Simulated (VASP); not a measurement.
# B24N23 (a cell with a defect) in VASP: a series of runs, part 3 of 3

VASP 6.6.1. Earlier steps stand in the parts before.

### Step 5. Single point, PBE, collinear spin

The input, INCAR:

```
SYSTEM = B24N23
ALGO = Normal
EDIFF = 1E-7
ENCUT = 520
GGA = PE
ISIF = 2
ISMEAR = 0
ISPIN = 2
LASPH = .True.
LCHARG = .False.
LORBIT = 11
LREAL = Auto
LUSENCCL = .False.
LWAVE = .False.
MAGMOM = 0 0 0 0 0 0 0 0 0 0 0 0 0.2 0 0.2 0 0 0 0 0 0 0 0 0.2 0 0.2 0.2 0 0.2 0 0 0 0.2 0.2 0.2 0 0 0 0 0 0 0 0 0 0 0 0
NBANDS = 126
NELECT = 185.0
NELM = 150
PREC = Accurate
SIGMA = 0.05
```

The input, KPOINTS:

```
k-points
0
Gamma
  2 2 2
  0 0 0
```

The input, POSCAR:

```
B24N23
1.0
    3.7473600000     -2.1635390000     -6.6357000000
    3.7473600000     -2.1635390000      6.6357000000
   -7.4947200000     -4.3270790000      0.0000000000
B N
24 23
Direct
    0.7079427615      0.9582568789      0.8331790128
    0.2085213868      0.4575974773      0.8331905390
    0.3749884708      0.6245921307      0.6665821433
    0.8749247152      0.1246065038      0.6665678780
    0.0411663995      0.2916108285      0.4999255913
    0.5415764679      0.7911925969      0.4999147961
    0.7078571555      0.9581755576      0.3331835958
    0.2076860492      0.4583245998      0.3331949055
    0.3740808004      0.6252066923      0.1664513114
    0.8746180877      0.1246554472      0.1664356291
    0.0411615198      0.2915869151     -0.0002062652
    0.5413959215      0.7913411329     -0.0002302469
    0.6118316279      0.3602416323      0.8331900123
    0.1245988244      0.8741750589      0.8332800117
    0.3078634732      0.0562552247      0.6811805564
    0.7889979310      0.5390097462      0.6673368493
    0.9635338695      0.7128605118      0.5033691362
    0.4584076420      0.2097880461      0.4986602819
    0.6244337105      0.3757506693      0.3292651326
    0.1289181168      0.8794162928      0.3373699707
    0.2924342503      0.0437109111      0.1632218182
    0.7937456421      0.5437010586      0.1679322107
    0.9551908325      0.7046302239     -0.0007708159
    0.4570965590      0.2111067760     -0.0143446166
    0.9572819447      0.7065878406      0.8332933790
    0.1344560484      0.8826640496      0.6720085202
    0.6200003658      0.3707256576      0.6689626752
    0.7923645810      0.5425136328      0.4999719462
    0.2972496385      0.0483029049      0.5076739053
    0.4581161021      0.2100085831      0.3311745705
    0.9612887676      0.7110743801      0.3353919894
    0.1254657292      0.8759851475      0.1666185723
    0.6226040846      0.3741935613      0.1589714061
    0.7853374356      0.5337951035     -0.0024497840
    0.2940025731      0.0455239095     -0.0054022787
    0.8754490589      0.1241456845      0.8331941977
    0.3746190548      0.6249113178      0.8331806855
    0.5421354809      0.7905232500      0.6664599791
    0.0409209669      0.2916898324      0.6664505867
    0.2078733727      0.4582018329      0.4998450086
    0.7081345351      0.9578995454      0.4998373522
    0.8745107033      0.1248965866      0.3331870581
    0.3743429909      0.6250534480      0.3331890331
    0.5410437163      0.7917023766      0.1665175496
    0.0410813719      0.2916355097      0.1665325003
    0.2071648597      0.4588944030     -0.0000795487
    0.7085415169      0.9575214346     -0.0001131783
```

Potentials or basis: VASP PAW PBE potentials, release 64 (B, N).

Launch:

```
$ cat potpaw_PBE.64/B/POTCAR potpaw_PBE.64/N/POTCAR > POTCAR
$ mpirun -np 1 vasp_std > vasp.out
```

OUTCAR:

```text
SYSTEM = B24N23
   EDIFF = 1E-7
   ENCUT = 520
   GGA = PE
   ISIF = 2
   ISMEAR = 0
   ISPIN = 2
   LASPH = .True.
   LORBIT = 11
   LREAL = Auto
   NELECT = 185.0
   NELM = 150
   PREC = Accurate

 ion  position               nearest neighbor table
   1  0.708  0.958  0.833-  36 1.44  47 1.44  38 1.44
   2  0.209  0.458  0.833-  37 1.44  39 1.44  46 1.44
   3  0.375  0.625  0.667-  38 1.44  37 1.44  40 1.44
   4  0.875  0.125  0.667-  39 1.44  36 1.44  41 1.44
   5  0.041  0.292  0.500-  39 1.44  40 1.44  42 1.44
   6  0.542  0.791  0.500-  38 1.44  41 1.44  43 1.44
   7  0.708  0.958  0.333-  41 1.44  44 1.44  42 1.44
   8  0.208  0.458  0.333-  40 1.44  45 1.44  43 1.44
   9  0.374  0.625  0.166-  46 1.44  44 1.44  43 1.44
  10  0.875  0.125  0.166-  47 1.44  45 1.44  42 1.44
  11  0.041  0.292  1.000-  36 1.44  46 1.44  45 1.44
  12  0.541  0.791  1.000-  37 1.44  47 1.44  44 1.44
  13  0.612  0.360  0.833-  27 1.46  34 1.46
  14  0.125  0.874  0.833-  35 1.44  26 1.44  25 1.45
  15  0.308  0.056  0.681-  29 1.46  26 1.46
  16  0.789  0.539  0.667-  25 1.44  28 1.46  27 1.47
  17  0.964  0.713  0.503-  31 1.45  28 1.46  26 1.47
[... 28 lines left out ...]
  46  0.207  0.459  1.000-   9 1.44  11 1.44   2 1.44
  47  0.709  0.958  1.000-  10 1.44  12 1.44   1 1.44

  LATTYP: Found a face centered orthorhombic cell.
 ALAT       =     8.6541569143
 B/A-ratio  =     1.5335289308
 C/A-ratio  =     1.7320508857

  Lattice vectors:

 A1 = (  -3.7473600000,  -6.4906180000,   6.6357000000)
 A2 = (   0.0000000000,  -8.6541570000,   0.0000000000)
 A3 = (   3.7473600000,  -2.1635390000,   6.6357000000)

Analysis of symmetry for initial positions (statically):
=====================================================================
 Subroutine PRICEL returns:
 Original cell was already a primitive cell.

 Routine SETGRP: Setting up the symmetry group for a
 face centered orthorhombic supercell.

 Subroutine GETGRP returns: Found  1 space group operations
 (whereof  1 operations were pure point group operations)
 out of a pool of  8 trial point group operations.

The static configuration has the point symmetry C_1 .

Analysis of symmetry for dynamics (positions and initial velocities):
=====================================================================
 Subroutine PRICEL returns:
 Original cell was already a primitive cell.

 Routine SETGRP: Setting up the symmetry group for a
 face centered orthorhombic supercell.

 Subroutine GETGRP returns: Found  1 space group operations
 (whereof  1 operations were pure point group operations)
 out of a pool of  8 trial point group operations.

The dynamic configuration has the point symmetry C_1 .

Analysis of structural, dynamic, and magnetic symmetry:
=====================================================================
 Subroutine PRICEL returns:
 Original cell was already a primitive cell.

 Routine SETGRP: Setting up the symmetry group for a
 face centered orthorhombic supercell.

 Subroutine GETGRP returns: Found  1 space group operations
 (whereof  1 operations were pure point group operations)
 out of a pool of  8 trial point group operations.

[... 181 lines left out ...]
   POTIM  = 0.5000    time-step for ionic-motion
   TEBEG  =    0.0;   TEEND  =   0.0 temperature during run
   PSTRESS=    0.0 pullay stress
   NELECT =     185.0000    total number of electrons
   NUPDOWN=      -1.0000    fix difference up-down
   EMIN   =  10.00;   EMAX   =-10.00  energy-range for DOS
   EFERMI =   0.00;   METHOD = LEGACY
   ISMEAR =     0;   SIGMA  =   0.05  broadening in eV -4-tet -1-fermi 0-gaus
   EFERMI_NEDOS =   21; number of points for ismear=-14 and -15
   IALGO  =     38    algorithm
   IMIX   =      4    mixing-type and parameters
     AMIX     =   0.40;   BMIX     =  1.00
     AMIX_MAG =   1.60;   BMIX_MAG =  1.00
  volume/ion in A,a.u.               =       9.16        61.80
  Fermi-wavevector in a.u.,A,eV,Ry     =   1.235501  2.334758 20.768786  1.526463
  Thomas-Fermi vector in A             =   2.370148
   LORBIT       =     11    0 simple, 1 ext, 2 COOP (PROOUT), +10 PAW based schemes
   GGA     = PE    functional components
   LHFCALC =     F    Hartree Fock is set to
   AEXX    =    0.0000 exact exchange contribution
   IVDW    =     0    specifies the selected vdW correction
   LEPSILON=     F    determine dielectric tensor
   LRPA    =     F    only Hartree local field effects (RPA)
 spin polarized calculation
 Gauss-broadening in eV      SIGMA  =   0.05
  energy-cutoff  :      520.00
  volume of cell :      430.39
 maximum number of plane-waves:     11612
 NGX is ok and might be reduce to    60

 number of electron     184.9999996 magnetization      -0.0000214

 number of electron     184.9999996 magnetization       0.0000714

 Free energy of the ion-electron system (eV)
  ---------------------------------------------------
  ext. energy  EPLUGINS =         0.00000000
  ---------------------------------------------------
  free energy    TOTEN  =      -412.88362432 eV

  energy without entropy =     -412.87180628  energy(sigma->0) =     -412.87771530

 E-fermi :   2.1051     XC(G=0):  -9.9537

 val. band max:        2.0493114982   @ k =   0.0000   0.0000   0.5000
 cond. band min:       2.1063097231   @ k =   0.5000   0.5000   0.0000
 fundamental gap:      0.0569982249
 Fermi energy:         2.1051260201

 spin component 1

 k-point     1 :       0.0000    0.0000    0.0000
  band No.  band energies     occupation
      1     -15.5584      1.00000
      2     -15.2629      1.00000
      3     -14.2229      1.00000
      4     -14.1934      1.00000
      5     -14.0215      1.00000
      6     -13.9561      1.00000
[... 845 lines left out ...]
    103       8.0408      0.00000
    104       8.1085      0.00000
 Fermi energy:         2.1051260201

 spin component 2

 k-point     1 :       0.0000    0.0000    0.0000
  band No.  band energies     occupation
      1     -15.5584      1.00000
      2     -15.2629      1.00000
      3     -14.2229      1.00000
      4     -14.1934      1.00000
      5     -14.0215      1.00000
      6     -13.9561      1.00000
[... 845 lines left out ...]
    103       8.0408      0.00000
    104       8.1085      0.00000
 [bands above 104 left out]

------------------------ aborting loop because EDIFF is reached ----------------------------------------

  FORCE on cell =-STRESS in cart. coord.  units (eV):
  Direction    XX          YY          ZZ          XY          YZ          ZX
  --------------------------------------------------------------------------------------
  -------------------------------------------------------------------------------------
  Total      -14.1402033    -14.1361041     -9.1832780      0.0704530     -0.0401396     -0.0757806
  in kB      -52.6379915    -52.6227320    -34.1854569      0.2622666     -0.1494227     -0.2820990
  external PRESSURE =     -46.4820601 kB  Pullay stress =       0.0000000 kB

 VOLUME and BASIS-vectors are now :
 -----------------------------------------------------------------------------
  energy-cutoff  :      520.00
  volume of cell :      430.39
      direct lattice vectors                 reciprocal lattice vectors
     3.747360000 -2.163539000 -6.635700000     0.066713641 -0.115551405 -0.075350001
     3.747360000 -2.163539000  6.635700000     0.066713641 -0.115551405  0.075350001
    -7.494720000 -4.327079000  0.000000000    -0.066713625 -0.115551405  0.000000000

 POSITION                                       TOTAL-FORCE (eV/Angst)
 -----------------------------------------------------------------------------------
     -0.00059     -7.21012      1.66101        -0.041643      0.017476     -0.273647
     -3.74834     -5.04646      1.65279        -0.020813      0.022942      0.285438
     -1.25006     -5.04699      1.65630         0.009268      0.083729      0.000190
     -1.25014     -5.04682     -4.97889         0.019938      0.080192      0.000318
     -2.49977     -2.88319      1.66187         0.061063      0.058611      0.042099
      1.24764     -5.04667      1.65638         0.061139      0.061088     -0.042048
[... 39 lines left out ...]
     -4.99816     -5.76778      1.67040         0.070320      0.059416     -0.163299
     -1.25053     -7.93118      1.65216         0.064689      0.055656      0.139678
 -----------------------------------------------------------------------------------
    total drift:                               -0.001357     -0.002896      0.001485

  FREE ENERGIE OF THE ION-ELECTRON SYSTEM (eV)
  ---------------------------------------------------
  free  energy   TOTEN  =      -412.8836243224 eV

  energy  without entropy=     -412.8718062810  energy(sigma->0) =     -412.87771530

 total charge

# of ion       s       p       d       tot
------------------------------------------
    1        0.745   1.426   0.000   2.171
    2        0.745   1.426   0.000   2.171
    3        0.745   1.426   0.000   2.171
    4        0.745   1.426   0.000   2.172
    5        0.745   1.425   0.000   2.171
    6        0.745   1.426   0.000   2.171
[... 39 lines left out ...]
   46        1.230   2.780   0.000   4.010
   47        1.230   2.780   0.000   4.010
--------------------------------------------------
tot         45.844  96.803   0.000 142.647

 magnetization (x)

# of ion       s       p       d       tot
------------------------------------------
    1        0.000   0.000   0.000   0.000
    2        0.000   0.000   0.000   0.000
    3        0.000   0.000   0.000   0.000
    4        0.000   0.000   0.000   0.000
    5        0.000   0.000   0.000   0.000
    6        0.000   0.000   0.000   0.000
[... 39 lines left out ...]
   46       -0.000  -0.000   0.000  -0.000
   47       -0.000  -0.000   0.000  -0.000
--------------------------------------------------
tot         -0.000   0.000   0.000   0.000
```

It took 2.5 min on 1 × NVIDIA H100 80GB with 1 thread of Intel Xeon 8481C, shared host; peak memory 1.7 GiB.

Results:

- Free energy: -412.8836 eV
- Largest force: 1.968 eV/Å
- Net moment: 0.00 μB per cell
- Valence electrons inside the program's atomic spheres: B 2.17, 1.84, 2.10 (each value once); N 4.01, 3.98, 3.97 (each value once)

Forces on the atoms (eV/Å):
```
B   -0.042  0.017 -0.274
B   -0.021  0.023  0.285
B    0.009  0.084  0.000
B    0.020  0.080  0.000
B    0.061  0.059  0.042
B    0.061  0.061 -0.042
B    0.030 -0.016 -0.001
B    0.036 -0.015 -0.002
B   -0.019 -0.093  0.040
B   -0.024 -0.079 -0.040
B   -0.072 -0.059 -0.002
B   -0.061 -0.061  0.004
B    1.695 -0.993  0.100
B   -0.368  0.215  0.002
B   -0.007  1.965  0.105
B    0.366 -0.231 -0.011
B    0.028  0.426  0.001
B    0.385  0.238 -0.002
B   -0.387 -0.187  0.005
B   -0.037  0.432 -0.014
B   -0.362 -0.236  0.019
B   -0.011 -0.439 -0.005
B    0.375 -0.198 -0.004
B   -1.684 -0.970 -0.206
N    0.100 -0.057  0.004
N    0.658 -0.579  0.001
N   -0.844 -0.300 -0.050
N   -0.007 -0.006  0.002
N   -0.667 -0.586 -0.054
N   -0.098 -0.061 -0.007
N    0.004  0.110  0.001
N    0.000  0.009 -0.004
N    0.174  0.870  0.057
N   -0.155  0.875  0.003
N    0.828 -0.286  0.049
N   -0.021  0.019  0.130
N   -0.025  0.015 -0.111
N   -0.015 -0.086  0.155
N   -0.022 -0.089 -0.146
N   -0.037 -0.049 -0.032
N   -0.030 -0.048  0.033
N   -0.001  0.002 -0.001
N   -0.001  0.003 -0.003
N    0.021  0.053 -0.032
N    0.030  0.052  0.029
N    0.070  0.059 -0.163
N    0.065  0.056  0.140
```

Caveat: the k points lie up to 0.48 Å⁻¹ apart; the cell carries a net charge on a neutralising background, which shifts energy and pressure; the cell is charged against a uniform background, so pressure and absolute levels hang on convention.
